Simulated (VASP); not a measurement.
The system is Si4NiPt3.

```
Si Ni Pt
1.0
     4.72957   -0.00849   -0.05292
    -0.00849    4.80259    0.08760
    -0.05467    0.09050    4.98042
Si Ni Pt
4 1 3
Direct
  0.96349 0.01489 0.13186
  0.49233 0.51936 0.19315
  0.49595 0.00100 0.82567
  0.99433 0.47544 0.84322
  0.98746 0.99214 0.68154
  0.50702 0.48383 0.69935
  0.51643 0.99852 0.32309
  0.04297 0.51481 0.30212
```

```yaml
Program: VASP 6.6.1
Task: relaxation of cell and atoms
Functional: PBE
Potentials_or_basis: VASP PAW PBE potentials, release 64 (Si, Ni, Pt)
Cutoff: 600 eV
k_mesh: 4 × 4 × 4
Occupations: gaussian, width 0.2 eV
Spin: no spin polarisation
```

At the start: pressure 7.0 GPa; volume 14.13 Å³/atom.

Q: How do energy, volume and symmetry change on relaxing?

A: Over 22 steps the energy falls by 115.5 meV/atom; space group P1 (No. 1, to 0.1 Å) before, P4mm (No. 99, to 0.1 Å).

Step by step:
```csv
step,energy change (eV),largest force (eV/Å),pressure (GPa),volume (Å³)
1,0.0000,3.6113,7.02,113.07
2,-0.3453,0.6161,-12.43,123.44
3,-0.5299,0.8173,-6.38,119.06
4,-0.8013,0.6189,1.98,112.73
5,-0.8014,0.6148,1.83,112.82
6,-0.8779,0.3800,0.03,113.23
7,-0.8828,0.3969,-0.43,113.36
8,-0.9033,0.2070,0.42,112.83
9,-0.9047,0.1890,0.72,112.66
10,-0.9097,0.1467,-0.90,113.54
11,-0.9098,0.1383,-0.68,113.42
12,-0.9156,0.1140,-0.20,113.13
13,-0.9173,0.1327,0.21,112.88
14,-0.9201,0.0805,-0.10,113.05
15,-0.9206,0.0856,-0.28,113.15
16,-0.9216,0.0778,0.37,112.80
17,-0.9216,0.0725,0.31,112.83
18,-0.9228,0.0487,0.07,112.96
19,-0.9230,0.0662,-0.11,113.06
20,-0.9234,0.0446,0.03,112.97
21,-0.9235,0.0338,0.12,112.91
22,-0.9237,0.0197,-0.13,113.05
```

Final structure:
```
CELL_PARAMETERS angstrom
4.77891 0.00011 -0.00033
-0.00133 4.77983 0.00233
-0.00177 0.00053 4.94935
ATOMIC_POSITIONS crystal
Si 0.99937 0.99888 0.14432
Si 0.50084 0.50039 0.16946
Si 0.49896 0.00043 0.83581
Si 0.00073 0.50074 0.83598
Ni 0.99967 0.99973 0.67402
Pt 0.50041 0.50058 0.68040
Pt 0.49964 0.00042 0.32994
Pt 0.00037 0.49883 0.33007
```

Time and hardware: the PBE cell relaxation behind this (8 atoms in its input) needed 24 min on one MPI rank of Intel Xeon 6975P-C (Granite Rapids). Command: `mpirun -np 1 vasp_std > vasp.out`. The host was shared with other jobs, which can slow a run.
